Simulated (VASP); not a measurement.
# Li3HSe (Pm-3m) in VASP: notebook

Li3HSe is run at these levels: PBE+D3(BJ); tasks: relaxation of cell and atoms, single point.

Everything below comes from runs of VASP 6.6.1. Logs are shortened: lines on timing, memory, paths and dates and some standing lists are left out, and cuts for length are marked.

### 1 The cell of the first run

Symmetry: Pm-3m, No. 221, cubic system. Conventional cell: a = 3.974 Å, b = 3.974 Å, c = 3.974 Å, α = 90.00°, β = 90.00°, γ = 90.00°. Li (site symmetry 4/mmm) has 2 H at 1.99 Å within 2.6 Å. H (site symmetry m-3m) has 6 Li at 1.99 Å within 2.6 Å. Within 3.7 Å of Se (site symmetry m-3m) lie 12 Li at 2.81 Å and 8 H at 3.44 Å.

### 2 Relaxation of cell and atoms, PBE+D3(BJ)

Contents of INCAR:

```
SYSTEM = Li3HSe
PREC = Accurate ; ENCUT = 750
EDIFF = 1E-7 ; ISMEAR = 0
SIGMA = 0.02 ; LREAL = .False.
LASPH = .True. ; NELM = 120
ALGO = Normal ; ISIF = 3
LWAVE = .False. ; LCHARG = .False.
GGA = PE ; IVDW = 12
IBRION = 2 ; NSW = 100
EDIFFG = -0.002 ; GGA_COMPAT = .False.
NELMIN = 4
```

Contents of KPOINTS:

```
Automatic mesh
0
Gamma
  6 6 6
  0 0 0
```

Contents of POSCAR:

```
Li3HSe
1.0
    3.9744000000      0.0000000000      0.0000000000
    0.0000000000      3.9744000000      0.0000000000
    0.0000000000      0.0000000000      3.9744000000
Li H Se
3 1 1
Direct
    0.0000000000      0.5000000000      0.5000000000
    0.5000000000      0.0000000000      0.5000000000
    0.5000000000      0.5000000000      0.0000000000
    0.5000000000      0.5000000000      0.5000000000
    0.0000000000      0.0000000000      0.0000000000
```

Potentials or basis: VASP PAW PBE potentials, release 64 (Li_sv, H, Se).

The run is started by

```bash
$ cat potpaw_PBE.64/Li_sv/POTCAR potpaw_PBE.64/H/POTCAR potpaw_PBE.64/Se/POTCAR > POTCAR
$ mpirun -np 1 vasp_std > vasp.out
```

OUTCAR:

```text
SYSTEM = Li3HSe
   PREC = Accurate
   ENCUT = 750
   EDIFF = 1E-7
   ISMEAR = 0
   LREAL = .False.
   LASPH = .True.
   NELM = 120
   ISIF = 3
   GGA = PE
   IVDW = 12
   IBRION = 2
   NSW = 100
   EDIFFG = -0.002
   NELMIN = 4
 IVDW          = 12

 ion  position               nearest neighbor table
   1  0.000  0.500  0.500-
   2  0.500  0.000  0.500-
   3  0.500  0.500  0.000-
   4  0.500  0.500  0.500-
   5  0.000  0.000  0.000-

  LATTYP: Found a simple cubic cell.
 ALAT       =     3.9744000000

  Lattice vectors:

 A1 = (   3.9744000000,   0.0000000000,   0.0000000000)
 A2 = (   0.0000000000,   3.9744000000,   0.0000000000)
 A3 = (   0.0000000000,   0.0000000000,   3.9744000000)

Analysis of symmetry for initial positions (statically):
=====================================================================
 Subroutine PRICEL returns:
 Original cell was already a primitive cell.

 Routine SETGRP: Setting up the symmetry group for a
 simple cubic supercell.

 Subroutine GETGRP returns: Found 48 space group operations
 (whereof 48 operations were pure point group operations)
 out of a pool of 48 trial point group operations.

The static configuration has the point symmetry O_h .

Analysis of symmetry for dynamics (positions and initial velocities):
=====================================================================
 Subroutine PRICEL returns:
 Original cell was already a primitive cell.

 Routine SETGRP: Setting up the symmetry group for a
 simple cubic supercell.

 Subroutine GETGRP returns: Found 48 space group operations
 (whereof 48 operations were pure point group operations)
 out of a pool of 48 trial point group operations.

The dynamic configuration has the point symmetry O_h .

 Subroutine INISYM returns: Found 48 space group operations
 (whereof 48 operations are pure point group operations),
 and found     1 'primitive' translations

----------------------------------------------------------------------------------------

                                     Primitive cell

  volume of cell :      62.7790

  direct lattice vectors                    reciprocal lattice vectors
     3.974400000  0.000000000  0.000000000     0.251610306  0.000000000  0.000000000
     0.000000000  3.974400000  0.000000000     0.000000000  0.251610306  0.000000000
     0.000000000  0.000000000  3.974400000     0.000000000  0.000000000  0.251610306

  length of vectors
     3.974400000  3.974400000  3.974400000     0.251610306  0.251610306  0.251610306

  position of ions in fractional coordinates (direct lattice)
     0.000000000  0.500000000  0.500000000
     0.500000000  0.000000000  0.500000000
     0.500000000  0.500000000  0.000000000
     0.500000000  0.500000000  0.500000000
     0.000000000  0.000000000  0.000000000

  ion indices of the primitive-cell ions
   primitive index   ion index
                 1           1
                 2           2
                 3           3
                 4           4
                 5           5

----------------------------------------------------------------------------------------

 KPOINTS: Automatic mesh

Automatic generation of k-mesh.
 Grid dimensions read from file:
 generate k-points for:    6    6    6

 Generating k-lattice:

  Cartesian coordinates                     Fractional coordinates (reciprocal lattice)
     0.041935051  0.000000000  0.000000000     0.166666667  0.000000000  0.000000000
     0.000000000  0.041935051  0.000000000     0.000000000  0.166666667  0.000000000
     0.000000000  0.000000000  0.041935051     0.000000000  0.000000000  0.166666667

  Length of vectors
     0.041935051  0.041935051  0.041935051

  Shift w.r.t. Gamma in fractional coordinates (k-lattice)
     0.000000000  0.000000000  0.000000000

 Subroutine IBZKPT returns following result:
 ===========================================

 Found     20 irreducible k-points:

 Following reciprocal coordinates:
            Coordinates               Weight
  0.000000  0.000000  0.000000      1.000000
  0.166667  0.000000  0.000000      6.000000
  0.333333  0.000000  0.000000      6.000000
  0.500000  0.000000  0.000000      3.000000
  0.166667  0.166667  0.000000     12.000000
  0.333333  0.166667  0.000000     24.000000
[... 12 lines left out ...]
  0.500000  0.500000  0.333333      6.000000
  0.500000  0.500000  0.500000      1.000000
   k-points           NKPTS =     20   k-points in BZ     NKDIM =     20   number of bands    NBANDS=     12
   number of dos      NEDOS =    301   number of ions     NIONS =      5
   total plane-waves  NPLWV =  46656
   dimension x,y,z NGX =    36 NGY =   36 NGZ =   36
   dimension x,y,z NGXF=    72 NGYF=   72 NGZF=   72
   ions per type =               3   1   1
   NGX,Y,Z   is equivalent  to a cutoff of  15.06, 15.06, 15.06 a.u.
   NGXF,Y,Z  is equivalent  to a cutoff of  30.12, 30.12, 30.12 a.u.
 SYSTEM =  Li3HSe
   PREC   = accura    normal or accurate (medium, high low for compatibility)
   ISTART =      0    job   : 0-new  1-cont  2-samecut
   ICHARG =      2    charge: 1-file 2-atom 10-const
   ISPIN  =      1    spin polarized calculation?
   LNONCOLLINEAR =      F non collinear calculations
   LSORBIT =      F    spin-orbit coupling
   LASPH  =      T    aspherical Exc in radial PAW
   ENCUT  =  750.0 eV  55.12 Ry    7.42 a.u.   8.87  8.87  8.87*2*pi/ulx,y,z
   NELM   =    120;   NELMIN=  4; NELMDL= -5     # of ELM steps
   EDIFF  = 0.1E-06   stopping-criterion for ELM
   LREAL  =      F    real-space projection
   EDIFFG = -.2E-02   stopping-criterion for IOM
   NSW    =    100    number of steps for IOM
   IBRION =      2    ionic relax: 0-MD 1-quasi-New 2-CG
   NFREE  =      1    steps in history (QN), initial steepest desc. (CG)
   ISIF   =      3    stress and relaxation
   ISYM   =      2    0-nonsym 1-usesym 2-fastsym
   POTIM  = 0.5000    time-step for ionic-motion
   TEBEG  =    0.0;   TEEND  =   0.0 temperature during run
   PSTRESS=    0.0 pullay stress
   NELECT =      16.0000    total number of electrons
   NUPDOWN=      -1.0000    fix difference up-down
   EMIN   =  10.00;   EMAX   =-10.00  energy-range for DOS
   EFERMI =   0.00;   METHOD = LEGACY
   ISMEAR =     0;   SIGMA  =   0.02  broadening in eV -4-tet -1-fermi 0-gaus
   EFERMI_NEDOS =   21; number of points for ismear=-14 and -15
   IALGO  =     38    algorithm
   IMIX   =      4    mixing-type and parameters
     AMIX     =   0.40;   BMIX     =  1.00
     AMIX_MAG =   1.60;   BMIX_MAG =  1.00
  volume/ion in A,a.u.               =      12.56        84.73
  Fermi-wavevector in a.u.,A,eV,Ry     =   1.037950  1.961442 14.658114  1.077341
  Thomas-Fermi vector in A             =   2.172412
   LORBIT       =      0    0 simple, 1 ext, 2 COOP (PROOUT), +10 PAW based schemes
   GGA     = PE    functional components
   LHFCALC =     F    Hartree Fock is set to
   AEXX    =    0.0000 exact exchange contribution
   IVDW    =    12    specifies the selected vdW correction
   LEPSILON=     F    determine dielectric tensor
   LRPA    =     F    only Hartree local field effects (RPA)
 conjugate gradient relaxation of ions
 non-spin polarized calculation
 Gauss-broadening in eV      SIGMA  =   0.02
  energy-cutoff  :      750.00
  volume of cell :       62.78
 maximum number of plane-waves:      3016
 NGX is ok and might be reduce to    36

--------------------------------------- Ionic step        1  -------------------------------------------

 number of electron      15.9999990 magnetization

 Free energy of the ion-electron system (eV)
  ---------------------------------------------------
  ext. energy  EPLUGINS =         0.00000000
  ---------------------------------------------------
  free energy    TOTEN  =       -17.11762618 eV

  energy without entropy =      -17.11762618  energy(sigma->0) =      -17.11762618

------------------------ aborting loop because EDIFF is reached ----------------------------------------

 Edisp (eV)   -1.24679

 E8    (eV) :    -0.4986

  FORCE on cell =-STRESS in cart. coord.  units (eV):
  Direction    XX          YY          ZZ          XY          YZ          ZX
  --------------------------------------------------------------------------------------
  -------------------------------------------------------------------------------------
  Total      -1.68105    -1.68105    -1.68105     0.00000     0.00000     0.00000
  in kB     -42.90196   -42.90196   -42.90196     0.00000     0.00000     0.00000
  external pressure =      -42.90 kB  Pullay stress =        0.00 kB
[... 106 lines left out ...]
  FREE ENERGIE OF THE ION-ELECTRON SYSTEM (eV)
  ---------------------------------------------------
  free  energy   TOTEN  =       -18.4623012965 eV

  energy  without entropy=      -18.4623012965  energy(sigma->0) =      -18.46230130

[... ionic steps 4 to 15 ...]

--------------------------------------- Ionic step       16  -------------------------------------------

 number of electron      16.0000007 magnetization

------------------------ aborting loop because EDIFF is reached ----------------------------------------

 Edisp (eV)   -1.40093

 E8    (eV) :    -0.5611
[... 75 lines left out ...]
  energy  without entropy=      -18.4628835961  energy(sigma->0) =      -18.46288360

--------------------------------------- Ionic step       18  -------------------------------------------

 number of electron      16.0000007 magnetization

 Free energy of the ion-electron system (eV)
  ---------------------------------------------------
  ext. energy  EPLUGINS =         0.00000000
  ---------------------------------------------------
  free energy    TOTEN  =       -17.06007351 eV

  energy without entropy =      -17.06007351  energy(sigma->0) =      -17.06007351

 E-fermi :   2.9496     XC(G=0):  -9.3248

 val. band max:        2.7233498950   @ k =   0.5000   0.5000   0.0000
 cond. band min:       6.5271000543   @ k =   0.5000   0.0000   0.0000
 fundamental gap:      3.8037501593
 Fermi energy:         2.9495826047

 k-point     1 :       0.0000    0.0000    0.0000
  band No.  band energies     occupation
      1     -42.3918      2.00000
      2     -42.3190      2.00000
      3     -42.3190      2.00000
      4      -9.4518      2.00000
      5      -0.1378      2.00000
      6       1.3138      2.00000
      7       1.3138      2.00000
      8       1.3138      2.00000
      9       8.5278      0.00000
     10       8.5278      0.00000
     11       9.9523      0.00000
     12       9.9523      0.00000
[... 319 lines left out ...]
  FREE ENERGIE OF THE ION-ELECTRON SYSTEM (eV)
  ---------------------------------------------------
  free  energy   TOTEN  =       -18.4628881815 eV

  energy  without entropy=      -18.4628881815  energy(sigma->0) =      -18.46288818

 reached required accuracy - stopping structural energy minimisation
```

It took 2.4 min on 1 thread of Intel Xeon (Emerald Rapids), shared host; peak memory 0.24 GiB.

Results:

| Quantity | Value |
| --- | --- |
| Free energy | -18.4629 eV |
| Relaxed volume | 11.21 Å³/atom |
| Relaxed cell | a = 3.827 Å, b = 3.827 Å, c = 3.827 Å, α = 90.00°, β = 90.00°, γ = 90.00° |
| Space group after relaxing (to 0.1 Å) | Pm-3m (No. 221) |
| Energy gained by relaxing | 19.7 meV/atom |
| Ionic steps | 18 |
| Pressure after relaxing | 0.0 GPa |
| Band gap on the k mesh | 3.80 eV (least direct gap 4.41 eV) |
| Dispersion energy per atom | -0.281 eV |

The path:
```
step  energy change (eV)  largest force (eV/Å)  pressure (GPa)  volume (Å³)
   1              0.0000                0.0000           -4.29        62.78
   2             -0.0660                0.0000           -2.67        59.77
   3             -0.0979                0.0000           -0.39        56.54
   4             -0.0985                0.0000            0.03        56.03
   5             -0.0984                0.0000           -0.08        56.16
   6             -0.0984                0.0000           -0.08        56.16
   7             -0.0985                0.0000           -0.08        56.15
   8             -0.0985                0.0000           -0.08        56.15
   9             -0.0985                0.0000           -0.08        56.15
  10             -0.0985                0.0000           -0.08        56.15
  11             -0.0985                0.0000           -0.08        56.15
  12             -0.0985                0.0000           -0.07        56.15
  13             -0.0985                0.0000           -0.07        56.15
  14             -0.0985                0.0000           -0.07        56.15
  15             -0.0985                0.0000           -0.07        56.14
  16             -0.0985                0.0000           -0.06        56.13
  17             -0.0985                0.0000           -0.04        56.11
  18             -0.0985                0.0000            0.01        56.06
```

Final structure:
```xyz
5
Lattice="3.8272 0.0000 0.0000 0.0000 3.8272 0.0000 0.0000 0.0000 3.8272" Properties=species:S:1:pos:R:3 pbc="T T T"
Li    0.0000    1.9136    1.9136
Li    1.9136    3.8272    1.9136
Li    1.9136    1.9136    3.8272
H     1.9136    1.9136    1.9136
Se    0.0000    3.8272    0.0000
```

A k mesh can miss the band edges.

### 3 Single point, PBE+D3(BJ)

This run uses another cell than the first one, of 11.23 Å³/atom.

Contents of INCAR:

```
ALGO = Normal ; EDIFF = 1E-6
ENCUT = 750 ; GGA = PE
GGA_COMPAT = F ; ISIF = 2
ISMEAR = 0 ; IVDW = 12
LASPH = T ; LCHARG = F
LREAL = F ; LWAVE = F
NBANDS = 16 ; NELM = 120
PREC = Accurate ; SIGMA = 0.02
```

Contents of KPOINTS:

```
k-points
0
Gamma
  6 6 6
```

POSCAR: that of step 2 with these lines changed.

```diff
@@ -2,5 +2,5 @@
 1.0
-    3.9744000000      0.0000000000      0.0000000000
-    0.0000000000      3.9744000000      0.0000000000
-    0.0000000000      0.0000000000      3.9744000000
+    3.8297567723      0.0000000000      0.0000000000
+    0.0000000000      3.8297567723      0.0000000000
+    0.0000000000      0.0000000000      3.8297567723
 Li H Se
```

Potentials or basis: VASP PAW PBE potentials, release 64 (Li_sv, H, Se).

The run is started by

```bash
$ cat potpaw_PBE.64/Li_sv/POTCAR potpaw_PBE.64/H/POTCAR potpaw_PBE.64/Se/POTCAR > POTCAR
$ mpirun -np 1 vasp_std > vasp.out
```

Run time: 34 s. Hardware: 1 thread of Intel Xeon 8481C, shared host; peak memory 0.23 GiB.

Results (log left out):

| Property | Result |
| --- | --- |
| Free energy | -18.4594 eV |
| Pressure | -0.1 GPa |
| Band gap on the k mesh | 3.80 eV (least direct gap 4.40 eV) |
| Dispersion energy per atom | -0.280 eV |

Levels at points of the mesh, in eV from the valence-band top:
```csv
k point,band 5,band 6,band 7,band 8,band 9,band 10,band 11,band 12
"(0.00, 0.00, 0.00)",-2.86,-1.41,-1.41,-1.41,5.80,5.80,7.22,7.22
"(0.50, 0.00, 0.00)",-4.98,-0.65,-0.60,-0.60,3.80,4.43,4.43,5.16
"(0.50, 0.50, 0.00)",-3.76,-3.33,-3.33,0.00,4.45,6.75,6.75,7.08
"(0.50, 0.50, 0.50)",-3.75,-3.13,-3.13,-3.13,4.32,4.32,4.32,11.17
```

A k mesh can miss the band edges.
